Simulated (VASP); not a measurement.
Wanted: the native input for a VASP 6.6.1 run.

```yaml
Task: single point
Functional: LDA
Potentials_or_basis: VASP PAW LDA potentials, release 64 (O, Zr_sv, C)
Cutoff: 520 eV
k_mesh: 12 × 12 × 1
Occupations: gaussian, width 0.04 eV
Spin: no spin polarisation
Dipole_correction: yes
Further_INCAR_settings: ALGO = Normal; EDIFF = 1e-06; NBANDS = 28; NELMDL = -8
```

The structure of Zr2CO2 lies in POSCAR:

```
Zr2CO2
1.0
    3.2896258980      0.0000000000      0.0000000000
   -1.6448129490      2.8488995966      0.0000000000
    0.0000000000      0.0000000000     25.4600000000
O Zr C
2 2 1
Direct
    0.3333333333      0.6666666667      0.5215299592
    0.0000000000      0.0000000000      0.6986283179
    0.0000000000      0.0000000000      0.5556547279
    0.3333333333      0.6666666667      0.6639653505
    0.6666666667      0.3333333333      0.6099499739
```

One way to write it, as run:

INCAR

```
ALGO = Normal
DIPOL = 0.5 0.5 0.610
EDIFF = 1E-6
ENCUT = 520
GGA_COMPAT = False
IDIPOL = 3
ISIF = 2
ISMEAR = 0
LASPH = True
LCHARG = False
LDIPOL = True
LREAL = False
LWAVE = False
NBANDS = 28
NELM = 120
NELMDL = -8
PREC = Accurate
SIGMA = 0.04
```

KPOINTS

```
k-points
0
Gamma
  12 12 1
```

Potentials or basis: VASP PAW LDA potentials, release 64 (O, Zr_sv, C).

Command:

```console
$ cat potpaw_LDA.64/O/POTCAR potpaw_LDA.64/Zr_sv/POTCAR potpaw_LDA.64/C/POTCAR > POTCAR
$ mpirun -np 1 vasp_std > vasp.out
```

Results of the run:

```
Largest force          : 0.263 eV/Å
Band gap on the k mesh : 1.01 eV (least direct gap 1.75 eV)
```

Wall time 3.3 min on 1 thread of Intel Xeon 8481C, on a shared host, peak memory 0.33 GiB.
